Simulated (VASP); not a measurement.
# Al in VASP: further runs, part 2 of 2

VASP 6.6.1. The steps go on from the part before.

## (4) Single point, PBE

The input, INCAR:

```
PREC     = Accurate       # precision mode
ENCUT    = 400            # plane-wave cutoff, eV
EDIFF    = 1E-6           # SCF threshold, eV
ISMEAR   = 0              # smearing method
SIGMA    = 0.05           # smearing width, eV
LREAL    = False          # projectors in reciprocal space
LASPH    = True           # aspherical terms in the spheres
NELM     = 120            # most SCF steps
ALGO     = Normal         # electronic algorithm
ISIF     = 2              # what is computed and relaxed
LWAVE    = False          # write WAVECAR
LCHARG   = False          # write CHGCAR
GGA      = PE             # functional
NBANDS   = 44             # bands
GGA_COMPAT= False        
NELMDL   = -8
```

The input, KPOINTS:

```
Automatic mesh
0
Gamma
  3 2 1
```

The input, POSCAR:

```
Al
1.0
    5.7275650000      0.0000000000      0.0000000000
    4.2956740000      7.4403250000      0.0000000000
    0.0000000000      0.0000000000     17.6765370000
Al
19
Direct
    0.1666667000      0.1111111000      0.0565722000
    0.6666667000      0.1111111000      0.0565722000
    0.1666667000      0.4444444000      0.0565722000
    0.6666667000      0.4444444000      0.0565722000
    0.1666667000      0.7777778000      0.0565722000
    0.6666667000      0.7777778000      0.0565722000
   -0.1691655338      0.2206552864      0.1903297316
    0.3301060555      0.2186913984      0.1924952751
   -0.1623729857      0.5540269657      0.1888773542
    0.3351985425      0.5544459848      0.1909540900
   -0.1700945743      0.8861547247      0.1927225507
    0.3305076810      0.8872015535      0.1918064862
   -0.0471808766      0.0200301045      0.3229075782
    0.4819900953     -0.0004879850      0.3307406675
    0.0070178759      0.3339515593      0.3276262130
    0.4930972732      0.3368136084      0.3268991626
    0.0281890958      0.6716530139      0.3345584386
    0.5445628123      0.6481225631      0.3217735798
    0.2803148081      0.8541545218      0.4381621174
```

Potentials or basis: VASP PAW PBE potentials, release 64 (Al).

Started as:

```bash
$ cat potpaw_PBE.64/Al/POTCAR > POTCAR
$ mpirun -np 1 vasp_std > vasp.out
```

OUTCAR:

```text
PREC = Accurate
   ENCUT = 400
   EDIFF = 1E-6
   ISMEAR = 0
   LREAL = False
   LASPH = True
   NELM = 120
   ISIF = 2
   GGA = PE
   NELMDL = -8

 ion  position               nearest neighbor table
   1  0.167  0.111  0.057-   3 2.86   5 2.86   6 2.86   4 2.86   2 2.86   2 2.86   7 2.89   8 2.89
                            12 2.91
   2  0.667  0.111  0.057-   4 2.86   6 2.86   5 2.86   3 2.86   1 2.86   1 2.86   7 2.87   8 2.93
                            11 2.93
[... 439 lines left out ...]
  Total       -8.2255520     -6.6239174     -0.0093892      1.7869256      0.0245306      0.0382703
  in kB      -17.4951035    -14.0885524     -0.0199700      3.8006505      0.0521748      0.0813978
  external PRESSURE =     -10.5345420 kB  Pullay stress =       0.0000000 kB

 VOLUME and BASIS-vectors are now :
 -----------------------------------------------------------------------------
  energy-cutoff  :      400.00
  volume of cell :      753.28
      direct lattice vectors                 reciprocal lattice vectors
     5.727565000  0.000000000  0.000000000     0.174594265 -0.100802054  0.000000000
     4.295674000  7.440325000  0.000000000     0.000000000  0.134402731  0.000000000
     0.000000000  0.000000000 17.676537000     0.000000000  0.000000000  0.056572167

 POSITION                                       TOTAL-FORCE (eV/Angst)
 -----------------------------------------------------------------------------------
      1.43189      0.82670      1.00000         0.000811     -0.014893      0.016241
      4.29567      0.82670      1.00000        -0.012036     -0.049095     -0.040788
      2.86378      3.30681      1.00000         0.030927     -0.013380      0.009106
      5.72757      3.30681      1.00000        -0.097632      0.053441     -0.089611
      4.29567      5.78692      1.00000         0.062208     -0.006180      0.056103
      7.15946      5.78692      1.00000         0.002223      0.024442      0.053428
[... 11 lines left out ...]
      5.90314      4.82224      5.68784         0.001768     -0.001813      0.001327
      5.27469      6.35519      7.74519        -0.001453      0.002968      0.010993
 -----------------------------------------------------------------------------------
    total drift:                               -0.000043     -0.000005      0.000088

  FREE ENERGIE OF THE ION-ELECTRON SYSTEM (eV)
  ---------------------------------------------------
  free  energy   TOTEN  =       -66.6615359621 eV

  energy  without entropy=      -66.6590393463  energy(sigma->0) =      -66.66028765
```

OSZICAR:

```text
N       E                     dE             d eps       ncg     rms          rms(c)
DAV:   1     0.133502542858E+03    0.13350E+03   -0.15099E+04   352   0.757E+02
DAV:   2    -0.587018097813E+02   -0.19220E+03   -0.18326E+03   452   0.137E+02
DAV:   3    -0.693989135086E+02   -0.10697E+02   -0.10267E+02   456   0.310E+01
[... 16 lines left out ...]
DAV:  20    -0.666614466564E+02   -0.43229E-03   -0.29766E-05   416   0.134E-02    0.342E-03
DAV:  21    -0.666615069808E+02   -0.60324E-04   -0.49847E-06   384   0.560E-03    0.150E-03
DAV:  22    -0.666615318480E+02   -0.24867E-04   -0.28710E-06   336   0.349E-03    0.797E-04
DAV:  23    -0.666615354535E+02   -0.36055E-05   -0.72973E-07   328   0.203E-03    0.317E-04
DAV:  24    -0.666615359621E+02   -0.50862E-06   -0.23981E-07   304   0.133E-03
   1 F= -.66661536E+02 E0= -.66660288E+02  d E =-.249662E-02
```

stdout:

```text
POSCAR found type information on POSCAR Al
 POSCAR found :  1 types and      19 ions
 scaLAPACK will be used
 -----------------------------------------------------------------------------
|                                                                             |
|                                                                             |
[... 24 lines left out ...]
|     Results are often still useful ...                                      |
|                                                                             |
 -----------------------------------------------------------------------------

 POSCAR, INCAR and KPOINTS ok, starting setup
 FFT: planning ... GRIDC
 FFT: planning ... GRID_SOFT
 FFT: planning ... GRID
 WAVECAR not read
 entering main loop
```

Run time: 2.9 min. Hardware: 1 thread of Intel Xeon 8481C, shared host; peak memory 0.53 GiB.

Results:

| Property | Result |
| --- | --- |
| Free energy | -66.6615 eV |
| Largest force | 0.143 eV/Å |
| Band gap on the k mesh | zero (an odd number of electrons rules out a gap without spin polarisation) |

Forces in eV/Å, atoms in the order of the input:
```
Al   0.001 -0.015  0.016
Al  -0.012 -0.049 -0.041
Al   0.031 -0.013  0.009
Al  -0.098  0.053 -0.090
Al   0.062 -0.006  0.056
Al   0.002  0.024  0.053
Al   0.002  0.001 -0.005
Al   0.000  0.001 -0.005
Al   0.004  0.003  0.000
Al   0.003 -0.001 -0.005
Al   0.001  0.000 -0.004
Al  -0.001 -0.001 -0.003
Al   0.008  0.000  0.000
Al   0.006  0.002 -0.003
Al  -0.001 -0.002 -0.001
Al   0.000  0.002  0.004
Al  -0.009 -0.001  0.003
Al   0.002 -0.002  0.001
Al  -0.001  0.003  0.011
```

Caveat: the k points lie up to 0.42 Å⁻¹ apart, too coarse for converged energies and pressures of a metal; there is no dipole correction, which matters where the two faces differ.

## (5) Overview

```tsv
cell	gap on the mesh (eV)	largest force (eV/Å)
as given, atomic positions A	none	0.16
as given, atomic positions B	none	0.18
as given, atomic positions C	none	0.14
```

Alike in all rows: task single point; level PBE; potentials or basis VASP PAW PBE potentials, release 64 (Al); no spin polarisation; k mesh 3 × 2 × 1; cutoff (eV) 400; smearing gaussian 0.05 eV.

Caveats: all runs use coarse meshes; there is no dipole correction, which matters where the two faces differ.

Absolute energies hang on the potentials; compare differences alone.
